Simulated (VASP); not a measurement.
# SnP4 (Pm-3m) in VASP: relaxation of cell and atoms with PBE

Aim: the relaxation of cell and atoms of SnP4 with PBE.

All numbers are computed with VASP 6.6.1; they aren't measurements. Logs are shortened: lines on timing, memory, paths and dates and some standing lists are left out, and cuts for length are marked.

## (1) The cell of the first run

The structure is cubic, space group Pm-3m (No. 221). The conventional cell has a = 4.799 Å, b = 4.799 Å, c = 4.799 Å, α = 90.00°, β = 90.00°, γ = 90.00°. Sn (site symmetry m-3m) has 6 P at 2.40 Å within 3.2 Å. Within 4.5 Å of P (site symmetry m-3m) lie 12 P at 3.39 Å and 8 Sn at 4.16 Å. Within 3.2 Å of P (site symmetry 4/mmm) lie 2 Sn at 2.40 Å.

The cell was generated, and may not be a known phase.

## (2) Relaxation of cell and atoms, PBE

Input file INCAR:

```
SYSTEM = SnP4
PREC = Accurate ; ENCUT = 500
EDIFF = 1E-7 ; ISMEAR = 0
SIGMA = 0.1 ; LREAL = .FALSE.
LASPH = .TRUE. ; NELM = 120
ALGO = Normal ; ISIF = 3
LWAVE = .FALSE. ; LCHARG = .FALSE.
GGA = PE ; IBRION = 2
NSW = 90 ; EDIFFG = -0.04
GGA_COMPAT = .FALSE. ; NELMIN = 4
```

Input file KPOINTS:

```
Automatic mesh
0
G
  4 4 4
  0 0 0
```

Input file POSCAR:

```
SnP4
1.0
    4.7994839700      0.0000000000      0.0000000000
    0.0000000000      4.7994839700      0.0000000000
    0.0000000000      0.0000000000      4.7994839700
Sn P
1 4
Direct
    0.0000000000      0.0000000000      0.0000000000
    0.5000000000      0.5000000000      0.5000000000
    0.5000000000      0.0000000000      0.0000000000
    0.0000000000      0.5000000000      0.0000000000
    0.0000000000      0.0000000000      0.5000000000
```

Potentials or basis: VASP PAW PBE potentials, release 64 (Sn_d, P).

Started as:

```bash
> cat potpaw_PBE.64/Sn_d/POTCAR potpaw_PBE.64/P/POTCAR > POTCAR
> mpirun -np 1 vasp_std > vasp.out
```

OUTCAR:

```text
SYSTEM = SnP4
   PREC = Accurate
   ENCUT = 500
   EDIFF = 1E-7
   ISMEAR = 0
   LREAL = .FALSE.
   LASPH = .TRUE.
   NELM = 120
   ISIF = 3
   GGA = PE
   IBRION = 2
   NSW = 90
   EDIFFG = -0.04
   NELMIN = 4

 ion  position               nearest neighbor table
   1  0.000  0.000  0.000-   3 2.40   4 2.40   5 2.40   5 2.40   4 2.40   3 2.40
   2  0.500  0.500  0.500-
   3  0.500  0.000  0.000-   1 2.40   1 2.40
   4  0.000  0.500  0.000-   1 2.40   1 2.40
   5  0.000  0.000  0.500-   1 2.40   1 2.40

  LATTYP: Found a simple cubic cell.
 ALAT       =     4.7994839700

  Lattice vectors:

 A1 = (   4.7994839700,   0.0000000000,   0.0000000000)
 A2 = (   0.0000000000,   4.7994839700,   0.0000000000)
 A3 = (   0.0000000000,   0.0000000000,   4.7994839700)

Analysis of symmetry for initial positions (statically):
=====================================================================
 Subroutine PRICEL returns:
 Original cell was already a primitive cell.

 Routine SETGRP: Setting up the symmetry group for a
 simple cubic supercell.

 Subroutine GETGRP returns: Found 48 space group operations
 (whereof 48 operations were pure point group operations)
 out of a pool of 48 trial point group operations.

The static configuration has the point symmetry O_h .

Analysis of symmetry for dynamics (positions and initial velocities):
=====================================================================
 Subroutine PRICEL returns:
 Original cell was already a primitive cell.

 Routine SETGRP: Setting up the symmetry group for a
 simple cubic supercell.

 Subroutine GETGRP returns: Found 48 space group operations
 (whereof 48 operations were pure point group operations)
 out of a pool of 48 trial point group operations.

The dynamic configuration has the point symmetry O_h .

 Subroutine INISYM returns: Found 48 space group operations
 (whereof 48 operations are pure point group operations),
 and found     1 'primitive' translations

----------------------------------------------------------------------------------------

                                     Primitive cell

  volume of cell :     110.5563

  direct lattice vectors                    reciprocal lattice vectors
     4.799483970  0.000000000  0.000000000     0.208355733  0.000000000  0.000000000
     0.000000000  4.799483970  0.000000000     0.000000000  0.208355733  0.000000000
     0.000000000  0.000000000  4.799483970     0.000000000  0.000000000  0.208355733

  length of vectors
     4.799483970  4.799483970  4.799483970     0.208355733  0.208355733  0.208355733

  position of ions in fractional coordinates (direct lattice)
     0.000000000  0.000000000  0.000000000
     0.500000000  0.500000000  0.500000000
     0.500000000  0.000000000  0.000000000
     0.000000000  0.500000000  0.000000000
     0.000000000  0.000000000  0.500000000

  ion indices of the primitive-cell ions
   primitive index   ion index
                 1           1
                 2           2
                 3           3
                 4           4
                 5           5

----------------------------------------------------------------------------------------

 KPOINTS: Automatic mesh

Automatic generation of k-mesh.
 Grid dimensions read from file:
 generate k-points for:    4    4    4

 Generating k-lattice:

  Cartesian coordinates                     Fractional coordinates (reciprocal lattice)
     0.052088933  0.000000000  0.000000000     0.250000000  0.000000000  0.000000000
     0.000000000  0.052088933  0.000000000     0.000000000  0.250000000  0.000000000
     0.000000000  0.000000000  0.052088933     0.000000000  0.000000000  0.250000000

  Length of vectors
     0.052088933  0.052088933  0.052088933

  Shift w.r.t. Gamma in fractional coordinates (k-lattice)
     0.000000000  0.000000000  0.000000000

 Subroutine IBZKPT returns following result:
 ===========================================

 Found     10 irreducible k-points:

 Following reciprocal coordinates:
            Coordinates               Weight
  0.000000  0.000000  0.000000      1.000000
  0.250000  0.000000  0.000000      6.000000
  0.500000  0.000000  0.000000      3.000000
  0.250000  0.250000  0.000000     12.000000
  0.500000  0.250000  0.000000     12.000000
  0.500000  0.500000  0.000000      3.000000
  0.250000  0.250000  0.250000      8.000000
  0.500000  0.250000  0.250000     12.000000
  0.500000  0.500000  0.250000      6.000000
  0.500000  0.500000  0.500000      1.000000
   k-points           NKPTS =     10   k-points in BZ     NKDIM =     10   number of bands    NBANDS=     21
   number of dos      NEDOS =    301   number of ions     NIONS =      5
   total plane-waves  NPLWV =  46656
   dimension x,y,z NGX =    36 NGY =   36 NGZ =   36
   dimension x,y,z NGXF=    72 NGYF=   72 NGZF=   72
   ions per type =               1   4
   NGX,Y,Z   is equivalent  to a cutoff of  12.47, 12.47, 12.47 a.u.
   NGXF,Y,Z  is equivalent  to a cutoff of  24.94, 24.94, 24.94 a.u.
 SYSTEM =  SnP4
   PREC   = accura    normal or accurate (medium, high low for compatibility)
   ISTART =      0    job   : 0-new  1-cont  2-samecut
   ICHARG =      2    charge: 1-file 2-atom 10-const
   ISPIN  =      1    spin polarized calculation?
   LNONCOLLINEAR =      F non collinear calculations
   LSORBIT =      F    spin-orbit coupling
   LASPH  =      T    aspherical Exc in radial PAW
   ENCUT  =  500.0 eV  36.75 Ry    6.06 a.u.   8.75  8.75  8.75*2*pi/ulx,y,z
   NELM   =    120;   NELMIN=  4; NELMDL= -5     # of ELM steps
   EDIFF  = 0.1E-06   stopping-criterion for ELM
   LREAL  =      F    real-space projection
   EDIFFG = -.4E-01   stopping-criterion for IOM
   NSW    =     90    number of steps for IOM
   IBRION =      2    ionic relax: 0-MD 1-quasi-New 2-CG
   NFREE  =      1    steps in history (QN), initial steepest desc. (CG)
   ISIF   =      3    stress and relaxation
   ISYM   =      2    0-nonsym 1-usesym 2-fastsym
   POTIM  = 0.5000    time-step for ionic-motion
   TEBEG  =    0.0;   TEEND  =   0.0 temperature during run
   PSTRESS=    0.0 pullay stress
   NELECT =      34.0000    total number of electrons
   NUPDOWN=      -1.0000    fix difference up-down
   EMIN   =  10.00;   EMAX   =-10.00  energy-range for DOS
   EFERMI =   0.00;   METHOD = LEGACY
   ISMEAR =     0;   SIGMA  =   0.10  broadening in eV -4-tet -1-fermi 0-gaus
   EFERMI_NEDOS =   21; number of points for ismear=-14 and -15
   IALGO  =     38    algorithm
   IMIX   =      4    mixing-type and parameters
     AMIX     =   0.40;   BMIX     =  1.00
     AMIX_MAG =   1.60;   BMIX_MAG =  1.00
  volume/ion in A,a.u.               =      22.11       149.21
  Fermi-wavevector in a.u.,A,eV,Ry     =   1.105028  2.088200 16.613894  1.221087
  Thomas-Fermi vector in A             =   2.241509
   LORBIT       =      0    0 simple, 1 ext, 2 COOP (PROOUT), +10 PAW based schemes
   GGA     = PE    functional components
   LHFCALC =     F    Hartree Fock is set to
   AEXX    =    0.0000 exact exchange contribution
   IVDW    =     0    specifies the selected vdW correction
   LEPSILON=     F    determine dielectric tensor
   LRPA    =     F    only Hartree local field effects (RPA)
 conjugate gradient relaxation of ions
 non-spin polarized calculation
 Gauss-broadening in eV      SIGMA  =   0.10
  energy-cutoff  :      500.00
  volume of cell :      110.56
 maximum number of plane-waves:      2832
 NGX is ok and might be reduce to    36

--------------------------------------- Ionic step        1  -------------------------------------------

 number of electron      34.0000009 magnetization

 Free energy of the ion-electron system (eV)
  ---------------------------------------------------
  ext. energy  EPLUGINS =         0.00000000
  ---------------------------------------------------
  free energy    TOTEN  =       -17.49253272 eV

  energy without entropy =      -17.46963531  energy(sigma->0) =      -17.48108402

------------------------ aborting loop because EDIFF is reached ----------------------------------------

  FORCE on cell =-STRESS in cart. coord.  units (eV):
  Direction    XX          YY          ZZ          XY          YZ          ZX
  --------------------------------------------------------------------------------------
  -------------------------------------------------------------------------------------
  Total        4.6821064      4.6821064      4.6821064     -0.0000000     -0.0000000      0.0000000
  in kB       67.8528709     67.8528709     67.8528709     -0.0000000     -0.0000000      0.0000000
  external PRESSURE =      67.8528709 kB  Pullay stress =       0.0000000 kB
[... 24 lines left out ...]
  energy  without entropy=      -17.4696353124  energy(sigma->0) =      -17.48108402

--------------------------------------- Ionic step        2  -------------------------------------------

 number of electron      34.0000004 magnetization

 E-fermi :   4.2354     XC(G=0):  -9.2351

 val. band max:        4.2282533822   @ k =   0.5000   0.5000   0.2500
 cond. band min:       4.2526347348   @ k =   0.5000   0.5000   0.5000
 fundamental gap:      0.0243813525
 Fermi energy:         4.2354149929

 k-point     1 :       0.0000    0.0000    0.0000
  band No.  band energies     occupation
      1     -17.5871      2.00000
      2     -17.5871      2.00000
      3     -17.4261      2.00000
      4     -17.4261      2.00000
      5     -17.4261      2.00000
      6      -8.5041      2.00000
[... 265 lines left out ...]
  energy  without entropy=      -17.6681204989  energy(sigma->0) =      -17.68361419

--------------------------------------- Ionic step        3  -------------------------------------------

 number of electron      33.9999998 magnetization

 Free energy of the ion-electron system (eV)
  ---------------------------------------------------
  ext. energy  EPLUGINS =         0.00000000
  ---------------------------------------------------
  free energy    TOTEN  =       -17.71782037 eV

  energy without entropy =      -17.68858562  energy(sigma->0) =      -17.70320299

 E-fermi :   4.5569     XC(G=0):  -9.3694

 val. band max:        4.5498744010   @ k =   0.5000   0.5000   0.0000
 cond. band min:       4.5758317780   @ k =   0.5000   0.5000   0.2500
 fundamental gap:      0.0259573770
 Fermi energy:         4.5569330974

 k-point     1 :       0.0000    0.0000    0.0000
  band No.  band energies     occupation
      1     -17.3521      2.00000
      2     -17.3521      2.00000
      3     -17.1721      2.00000
      4     -17.1721      2.00000
      5     -17.1721      2.00000
      6      -8.4179      2.00000
[... 261 lines left out ...]
  FREE ENERGIE OF THE ION-ELECTRON SYSTEM (eV)
  ---------------------------------------------------
  free  energy   TOTEN  =       -17.7178203718 eV

  energy  without entropy=      -17.6885856157  energy(sigma->0) =      -17.70320299

 reached required accuracy - stopping structural energy minimisation
```

Run time: 51 s. Hardware: 1 thread of Intel Xeon (Emerald Rapids), shared host; peak memory 0.21 GiB.

What came out:

* Free energy: -17.7178 eV
* Relaxed volume: 24.45 Å³/atom
* Relaxed cell: a = 4.963 Å, b = 4.963 Å, c = 4.963 Å, α = 90.00°, β = 90.00°, γ = 90.00°
* Space group after relaxing (to 0.1 Å): Pm-3m (No. 221)
* Energy gained by relaxing: 45.1 meV/atom
* Ionic steps: 3
* Pressure after relaxing: 0.0 GPa
* Band gap on the k mesh: zero (bands 17 and 18 overlap by 1.66 eV)

The path:
```
step  energy change (eV)  largest force (eV/Å)  pressure (GPa)  volume (Å³)
   1              0.0000                0.0000            6.79       110.56
   2             -0.2066                0.0000           -1.50       126.23
   3             -0.2253                0.0000            0.04       122.27
```

Final structure:
```cif
data_structure
_symmetry_space_group_name_H-M 'P 1'
_symmetry_Int_Tables_number 1
_cell_length_a 4.9633
_cell_length_b 4.9633
_cell_length_c 4.9633
_cell_angle_alpha 90.000
_cell_angle_beta 90.000
_cell_angle_gamma 90.000
_cell_volume 122.27
loop_
_atom_site_label
_atom_site_type_symbol
_atom_site_fract_x
_atom_site_fract_y
_atom_site_fract_z
_atom_site_occupancy
Sn1 Sn 0.00000 0.00000 0.00000 1
P1 P 0.50000 0.50000 0.50000 1
P2 P 0.50000 0.00000 0.00000 1
P3 P 0.00000 0.50000 0.00000 1
P4 P 0.00000 0.00000 0.50000 1
```

Caveat: spin-orbit coupling is left out, which moves the levels of the heavy elements.

The gap in the log of VASP goes by the Fermi energy; the results here count the filled bands.